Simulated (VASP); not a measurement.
# BP (hm.eB) (Imm2) in VASP: a series of runs

The runs below take BP (hm.eB) through single point, with PBE.

Program: VASP 6.6.1. These are calculated values, not measurements. Logs are shortened: lines on timing, memory, paths and dates and some standing lists are left out, and cuts for length are marked.

## 1. The cell of the first run

Symmetry: Imm2, No. 44, orthorhombic system. Conventional cell: a = 3.156 Å, b = 3.264 Å, c = 4.464 Å, α = 90.00°, β = 90.00°, γ = 90.00°. B (site symmetry mm2) has 4 P at 1.93 to 1.98 Å within 2.6 Å. P (site symmetry mm2) has 4 B at 1.93 to 1.98 Å within 2.6 Å.

## 2. Single point, PBE

The input, INCAR:

```
  PREC = Accurate
  ENCUT = 500
  EDIFF = 1E-6
  ISMEAR = 0
  SIGMA = 0.1
  LREAL = False
  LASPH = True
  NELM = 120
  ALGO = Normal
  ISIF = 2
  LWAVE = False
  LCHARG = False
  GGA = PE
  NBANDS = 16
  GGA_COMPAT = False
```

The input, KPOINTS:

```
Automatic mesh
0
Gamma
  6 4 6
```

The input, POSCAR:

```
BP
1.0
    3.1564802706      0.0000000000      0.0000000000
    0.0000000000      4.4639371588      0.0000000000
    0.0000000000      0.0000000000      3.2644825092
B P
2 2
Direct
    0.0000000000      0.0000000000      0.0000000000
    0.5000000000      0.5000000000      0.5000121000
    0.5000000000      0.2500000000      0.0000000000
    0.0000000000      0.7500000000      0.5000121000
```

Potentials or basis: VASP PAW PBE potentials, release 64 (B, P).

Launch:

```console
$ cat potpaw_PBE.64/B/POTCAR potpaw_PBE.64/P/POTCAR > POTCAR
$ mpirun -np 1 vasp_std > vasp.out
```

OUTCAR:

```text
PREC = Accurate
   ENCUT = 500
   EDIFF = 1E-6
   ISMEAR = 0
   LREAL = False
   LASPH = True
   NELM = 120
   ISIF = 2
   GGA = PE

 ion  position               nearest neighbor table
   1  0.000  0.000  0.000-   3 1.93   3 1.93   4 1.98   4 1.98
   2  0.500  0.500  0.500-   4 1.93   4 1.93   3 1.98   3 1.98
   3  0.500  0.250  0.000-   1 1.93   1 1.93   2 1.98   2 1.98
   4  0.000  0.750  0.500-   2 1.93   2 1.93   1 1.98   1 1.98

  LATTYP: Found a simple orthorhombic cell.
 ALAT       =     3.1564802706
 B/A-ratio  =     1.0342160347
 C/A-ratio  =     1.4142135468

  Lattice vectors:

 A1 = (  -3.1564802706,   0.0000000000,   0.0000000000)
 A2 = (   0.0000000000,   0.0000000000,   3.2644825092)
 A3 = (   0.0000000000,   4.4639371588,   0.0000000000)

Analysis of symmetry for initial positions (statically):
=====================================================================
 Subroutine PRICEL returns:
 Original cell was already a primitive cell.

 Routine SETGRP: Setting up the symmetry group for a
 simple orthorhombic supercell.

 Subroutine GETGRP returns: Found  4 space group operations
 (whereof  2 operations were pure point group operations)
 out of a pool of  8 trial point group operations.

The static configuration has the point symmetry C_1h.
 The point group associated with its full space group is C_2v.

Analysis of symmetry for dynamics (positions and initial velocities):
=====================================================================
 Subroutine PRICEL returns:
 Original cell was already a primitive cell.

 Routine SETGRP: Setting up the symmetry group for a
 simple orthorhombic supercell.

 Subroutine GETGRP returns: Found  4 space group operations
 (whereof  2 operations were pure point group operations)
 out of a pool of  8 trial point group operations.

The dynamic configuration has the point symmetry C_1h.
 The point group associated with its full space group is C_2v.

 Subroutine INISYM returns: Found  4 space group operations
 (whereof  2 operations are pure point group operations),
 and found     1 'primitive' translations

----------------------------------------------------------------------------------------

                                     Primitive cell

  volume of cell :      45.9976

  direct lattice vectors                    reciprocal lattice vectors
     3.156480271  0.000000000  0.000000000     0.316808570  0.000000000  0.000000000
     0.000000000  4.463937159  0.000000000     0.000000000  0.224017490  0.000000000
     0.000000000  0.000000000  3.264482509     0.000000000  0.000000000  0.306327265

  length of vectors
     3.156480271  4.463937159  3.264482509     0.316808570  0.224017490  0.306327265

  position of ions in fractional coordinates (direct lattice)
     0.000000000  0.000000000  0.000000000
     0.500000000  0.500000000  0.500012100
     0.500000000  0.250000000  0.000000000
     0.000000000  0.750000000  0.500012100

  ion indices of the primitive-cell ions
   primitive index   ion index
                 1           1
                 2           2
                 3           3
                 4           4

----------------------------------------------------------------------------------------

 KPOINTS: Automatic mesh

Automatic generation of k-mesh.
 Grid dimensions read from file:
 generate k-points for:    6    4    6

 Generating k-lattice:

  Cartesian coordinates                     Fractional coordinates (reciprocal lattice)
     0.052801428  0.000000000  0.000000000     0.166666667  0.000000000  0.000000000
     0.000000000  0.056004373  0.000000000     0.000000000  0.250000000  0.000000000
     0.000000000  0.000000000  0.051054544     0.000000000  0.000000000  0.166666667

  Length of vectors
     0.052801428  0.056004373  0.051054544

  Shift w.r.t. Gamma in fractional coordinates (k-lattice)
     0.000000000  0.000000000  0.000000000

 Subroutine IBZKPT returns following result:
 ===========================================

 Found     48 irreducible k-points:

 Following reciprocal coordinates:
            Coordinates               Weight
  0.000000  0.000000  0.000000      1.000000
  0.166667  0.000000  0.000000      2.000000
  0.333333  0.000000  0.000000      2.000000
  0.500000  0.000000  0.000000      1.000000
  0.000000  0.250000  0.000000      2.000000
  0.166667  0.250000  0.000000      4.000000
[... 16 lines left out ...]
  0.333333  0.500000  0.166667      4.000000
  0.500000  0.500000  0.166667      2.000000
 [... further k-points ...]
   k-points           NKPTS =     48   k-points in BZ     NKDIM =     48   number of bands    NBANDS=     16
   number of dos      NEDOS =    301   number of ions     NIONS =      4
   total plane-waves  NPLWV =  20736
   dimension x,y,z NGX =    24 NGY =   36 NGZ =   24
   dimension x,y,z NGXF=    48 NGYF=   72 NGZF=   48
   ions per type =               2   2
   NGX,Y,Z   is equivalent  to a cutoff of  12.64, 13.41, 12.22 a.u.
   NGXF,Y,Z  is equivalent  to a cutoff of  25.28, 26.81, 24.44 a.u.
 SYSTEM =  unknown system
   PREC   = accura    normal or accurate (medium, high low for compatibility)
   ISTART =      0    job   : 0-new  1-cont  2-samecut
   ICHARG =      2    charge: 1-file 2-atom 10-const
   ISPIN  =      1    spin polarized calculation?
   LNONCOLLINEAR =      F non collinear calculations
   LSORBIT =      F    spin-orbit coupling
   LASPH  =      T    aspherical Exc in radial PAW
   ENCUT  =  500.0 eV  36.75 Ry    6.06 a.u.   5.75  8.14  5.95*2*pi/ulx,y,z
   NELM   =    120;   NELMIN=  2; NELMDL= -5     # of ELM steps
   EDIFF  = 0.1E-05   stopping-criterion for ELM
   LREAL  =      F    real-space projection
   EDIFFG = 0.1E-04   stopping-criterion for IOM
   NSW    =      0    number of steps for IOM
   IBRION =     -1    ionic relax: 0-MD 1-quasi-New 2-CG
   NFREE  =      0    steps in history (QN), initial steepest desc. (CG)
   ISIF   =      2    stress and relaxation
   ISYM   =      2    0-nonsym 1-usesym 2-fastsym
   POTIM  = 0.5000    time-step for ionic-motion
   TEBEG  =    0.0;   TEEND  =   0.0 temperature during run
   PSTRESS=    0.0 pullay stress
   NELECT =      16.0000    total number of electrons
   NUPDOWN=      -1.0000    fix difference up-down
   EMIN   =  10.00;   EMAX   =-10.00  energy-range for DOS
   EFERMI =   0.00;   METHOD = LEGACY
   ISMEAR =     0;   SIGMA  =   0.10  broadening in eV -4-tet -1-fermi 0-gaus
   EFERMI_NEDOS =   21; number of points for ismear=-14 and -15
   IALGO  =     38    algorithm
   IMIX   =      4    mixing-type and parameters
     AMIX     =   0.40;   BMIX     =  1.00
     AMIX_MAG =   1.60;   BMIX_MAG =  1.00
  volume/ion in A,a.u.               =      11.50        77.60
  Fermi-wavevector in a.u.,A,eV,Ry     =   1.151338  2.175714 18.035613  1.325580
  Thomas-Fermi vector in A             =   2.287997
   LORBIT       =      0    0 simple, 1 ext, 2 COOP (PROOUT), +10 PAW based schemes
   GGA     = PE    functional components
   LHFCALC =     F    Hartree Fock is set to
   AEXX    =    0.0000 exact exchange contribution
   IVDW    =     0    specifies the selected vdW correction
   LEPSILON=     F    determine dielectric tensor
   LRPA    =     F    only Hartree local field effects (RPA)
 non-spin polarized calculation
 Gauss-broadening in eV      SIGMA  =   0.10
  energy-cutoff  :      500.00
  volume of cell :       46.00
 maximum number of plane-waves:      1192
 NGX is ok and might be reduce to    24
   NGX = 11   NGY = 17   NGZ = 11

 number of electron      15.9999999 magnetization

 Free energy of the ion-electron system (eV)
  ---------------------------------------------------
  ext. energy  EPLUGINS =         0.00000000
  ---------------------------------------------------
  free energy    TOTEN  =       -25.79668303 eV

  energy without entropy =      -25.79668303  energy(sigma->0) =      -25.79668303

 E-fermi :   8.1814     XC(G=0): -10.9743

 val. band max:        7.7173079317   @ k =   0.0000   0.0000   0.0000
 cond. band min:       8.6042204666   @ k =   0.0000   0.0000   0.0000
 fundamental gap:      0.8869125349
 Fermi energy:         8.1813754293

 k-point     1 :       0.0000    0.0000    0.0000
  band No.  band energies     occupation
      1      -7.9829      2.00000
      2      -2.9491      2.00000
      3      -0.9323      2.00000
      4       3.0928      2.00000
      5       3.5835      2.00000
      6       7.5355      2.00000
[... 8 lines left out ...]
     15      19.2617      0.00000
     16      19.5911      0.00000

 k-point     2 :       0.1667    0.0000    0.0000
  band No.  band energies     occupation
      1      -7.6352      2.00000
      2      -2.8247      2.00000
      3      -0.7461      2.00000
      4       2.0693      2.00000
      5       3.3880      2.00000
      6       5.8777      2.00000
[... 8 lines left out ...]
     15      17.8862      0.00000
     16      18.6426      0.00000

 k-point     3 :       0.3333    0.0000    0.0000
  band No.  band energies     occupation
      1      -6.6128      2.00000
      2      -3.3021      2.00000
      3      -0.2955      2.00000
      4       1.2759      2.00000
      5       3.2852      2.00000
      6       4.2282      2.00000
[... 8 lines left out ...]
     15      16.1430      0.00000
     16      16.7439      0.00000

 k-point     4 :       0.5000    0.0000    0.0000
  band No.  band energies     occupation
      1      -5.0152      2.00000
      2      -5.0152      2.00000
      3       1.0865      2.00000
      4       1.0865      2.00000
      5       2.4603      2.00000
      6       2.4603      2.00000
[... 8 lines left out ...]
     15      16.2335      0.00000
     16      16.2335      0.00000

 k-point     5 :       0.0000    0.2500    0.0000
  band No.  band energies     occupation
      1      -7.5948      2.00000
      2      -4.6369      2.00000
      3       1.1575      2.00000
      4       3.4648      2.00000
      5       3.9397      2.00000
      6       6.2203      2.00000
[... 8 lines left out ...]
     15      18.1993      0.00000
     16      18.3046      0.00000

 k-point     6 :       0.1667    0.2500    0.0000
  band No.  band energies     occupation
      1      -7.2519      2.00000
      2      -4.3678      2.00000
      3       0.7498      2.00000
      4       2.8898      2.00000
      5       3.7454      2.00000
      6       4.2224      2.00000
[... 8 lines left out ...]
     15      16.8867      0.00000
     16      17.0366      0.00000
[... 267 lines left out ...]
 k-point    21 :       0.0000    0.5000    0.1667
  band No.  band energies     occupation
      1      -6.1597      2.00000
      2      -6.1597      2.00000
      3       2.0709      2.00000
      4       2.0709      2.00000
      5       5.1572      2.00000
      6       5.1572      2.00000
[... 8 lines left out ...]
     15      14.6961      0.00000
     16      14.6961      0.00000

 k-point    22 :       0.1667    0.5000    0.1667
  band No.  band energies     occupation
      1      -5.8367      2.00000
      2      -5.8367      2.00000
      3       2.0686      2.00000
      4       2.0686      2.00000
      5       3.2081      2.00000
      6       3.2081      2.00000
[... 8 lines left out ...]
     15      15.1710      0.00000
     16      15.1710      0.00000

 k-point    23 :       0.3333    0.5000    0.1667
  band No.  band energies     occupation
      1      -4.9460      2.00000
      2      -4.9460      2.00000
      3       0.0871      2.00000
      4       0.0871      2.00000
      5       3.3815      2.00000
      6       3.3815      2.00000
[... 8 lines left out ...]
     15      17.7079      0.00000
     16      17.7079      0.00000

 k-point    24 :       0.5000    0.5000    0.1667
  band No.  band energies     occupation
      1      -4.1681      2.00000
      2      -4.1681      2.00000
      3      -1.2775      2.00000
      4      -1.2775      2.00000
      5       4.1370      2.00000
      6       4.1370      2.00000
[... 8 lines left out ...]
     15      17.9752      0.00000
     16      17.9752      0.00000

 [... further k-points ...]
[... 5 lines left out ...]
  --------------------------------------------------------------------------------------
  -------------------------------------------------------------------------------------
  Total        2.7785502      1.8624959     -1.3397952      0.0000000      0.0000000      0.0000000
  in kB       96.7817184     64.8739592    -46.6673899      0.0000000      0.0000000      0.0000000
  external PRESSURE =      38.3294292 kB  Pullay stress =       0.0000000 kB

 VOLUME and BASIS-vectors are now :
 -----------------------------------------------------------------------------
  energy-cutoff  :      500.00
  volume of cell :       46.00
      direct lattice vectors                 reciprocal lattice vectors
     3.156480271  0.000000000  0.000000000     0.316808570  0.000000000  0.000000000
     0.000000000  4.463937159  0.000000000     0.000000000  0.224017490  0.000000000
     0.000000000  0.000000000  3.264482509     0.000000000  0.000000000  0.306327265

 POSITION                                       TOTAL-FORCE (eV/Angst)
 -----------------------------------------------------------------------------------
      0.00000      0.00000      0.00000         0.000000     -0.272101      0.000519
      1.57824      2.23197      1.63228         0.000000     -0.272101     -0.000519
      1.57824      1.11598      0.00000         0.000000      0.272101      0.000573
      0.00000      3.34795      1.63228         0.000000      0.272101     -0.000573
 -----------------------------------------------------------------------------------
    total drift:                                0.000000      0.000052      0.000000

  FREE ENERGIE OF THE ION-ELECTRON SYSTEM (eV)
  ---------------------------------------------------
  free  energy   TOTEN  =       -25.7966830265 eV

  energy  without entropy=      -25.7966830265  energy(sigma->0) =      -25.79668303
```

Run time: 46 s. Hardware: 1 thread of Intel Xeon 8259CL, shared host; peak memory 0.16 GiB.

What came out:

* Free energy: -25.7967 eV
* Pressure: 3.8 GPa
* Largest force: 0.272 eV/Å
* Band gap on the k mesh: 0.89 eV

Forces in eV/Å, atoms in the order of the input:
```
B    0.000 -0.272  0.001
B    0.000 -0.272 -0.001
P    0.000  0.272  0.001
P    0.000  0.272 -0.001
```

[end of part 1 of 2]
